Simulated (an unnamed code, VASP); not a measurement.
# Two plane-wave programs on SnS2

POSCAR

```
SnS2
1.0
    3.6607548065      0.0000000000      0.0000000000
   -1.8303774033      3.1703066595      0.0000000000
    0.0000000000      0.0000000000      5.7829274312
Sn S
1 2
Direct
    0.0000000000      0.0000000000      0.0000000000
    0.3333333333      0.6666666667      0.2523607814
    0.6666666667      0.3333333333      0.7476392186
```

INCAR.step1

```
SYSTEM = SnS2
PREC = Accurate ; ENCUT = 400
EDIFF = 1E-5 ; ISMEAR = 0
SIGMA = 0.01 ; LREAL = .False.
LASPH = .True. ; NELM = 120
ALGO = Normal ; ISIF = 2
LWAVE = .True. ; NBANDS = 20
GGA = PE ; GGA_COMPAT = .False.
```

Contents of INCAR.step2:

```
SYSTEM = SnS2
PREC = Accurate ; ENCUT = 400
EDIFF = 1E-6 ; ISMEAR = 0
SIGMA = 0.01 ; LREAL = .False.
LASPH = .True. ; NELM = 120
ALGO = Normal ; ISIF = 2
LWAVE = .False. ; LCHARG = .True.
GGA = PE ; LHFCALC = .True.
HFSCREEN = 0.2079 ; PRECFOCK = Normal
LELF = .True. ; LVHAR = .True.
NBANDS = 20 ; ISTART = 1
GGA_COMPAT = .False.
```

KPOINTS

```
regular mesh
0
Gamma
  6 6 4
  0 0 0
```

Input for the unnamed code:

```yaml
crystal:
  lattice:
    - [3.6607548065, 0.0, 0.0]
    - [-1.8303774033, 3.1703066595, 0.0]
    - [0.0, 0.0, 5.7829274312]
  atoms:
    - { symbol: Sn, position: [0.0, 0.0, 0.0] }
    - { symbol: S, position: [0.3333333333, 0.6666666667, 0.2523607814] }
    - { symbol: S, position: [0.6666666667, 0.3333333333, 0.7476392186] }
kpoints:
  mp_grid: { grid: [6, 6, 4] }
  band_path:
    path:
      - [0.0, 0.0, 0.0]
      - [0.5, 0.0, 0.0]
      - [0.3333333333, 0.3333333333, 0.0]
      - [0.0, 0.0, 0.5]
      - [0.5, 0.0, 0.5]
      - [0.3333333333, 0.3333333333, 0.5]
      - [0.0, -0.5, 0.25]
      - [-0.0625, 0.03125, 0.0]
      - [0.0, 0.450521, 0.317708]
    npoints: 1
hamiltonian:
  xc: hse06
scf:
  occupations: { method: fixed }
  n_extra_bands: 4
output:
  forces: true
  stress: true
  eigenvalues: true
```

Change from the starting cell: uniaxial_z strain -3.0%.

Alike in both runs: task single point; functional HSE06; k mesh 6 × 6 × 4; no spin polarisation.

```csv
,VASP,unnamed code
version,VASP 6.6.1,unnamed code
potentials or method,"VASP PAW PBE potentials, release 64 (Sn_d, S)","plane waves, PAW"
plane-wave cutoff (eV),400,420
occupations,"gaussian, width 0.01 eV",fixed
valence electrons in the cell,26,26
```

|  | VASP | unnamed code | unnamed code less VASP |
| --- | --- | --- | --- |
| gap on the k mesh at the Fermi level (eV) | 2.22 | 2.21 | -0.011 |
| pressure (GPa) | 0.3 | 0.5 | +0.20 |
| traceless stress, the component that is largest in VASP (GPa) | 0.43 | 0.41 | -0.017 |
| rms of the force components (eV/Å) | 0.129 | 0.124 | -0.0051 |

Atom by atom the forces differ by 0.005 eV/Å (rms over components). The unnamed code's warnings: stress exchange threshold loose, stress scf threshold loose.

Run times:

|  | unnamed code | VASP |
| --- | --- | --- |
| wall time | 34 s | not given |
| run on | 2 threads | 1 core |
| processor | AMD EPYC 7R13 (Zen 3) | virtual AMD Turin |
| GPUs | 1 NVIDIA H100 GPU | none |
| launch command | not recorded | `mpirun -np 1 vasp_std > vasp.out` |

Each run was timed once on a host shared with other jobs, which can slow it. A run may also have computed things that aren't shown. The unnamed code was a development build. These times show the scale of the cost.
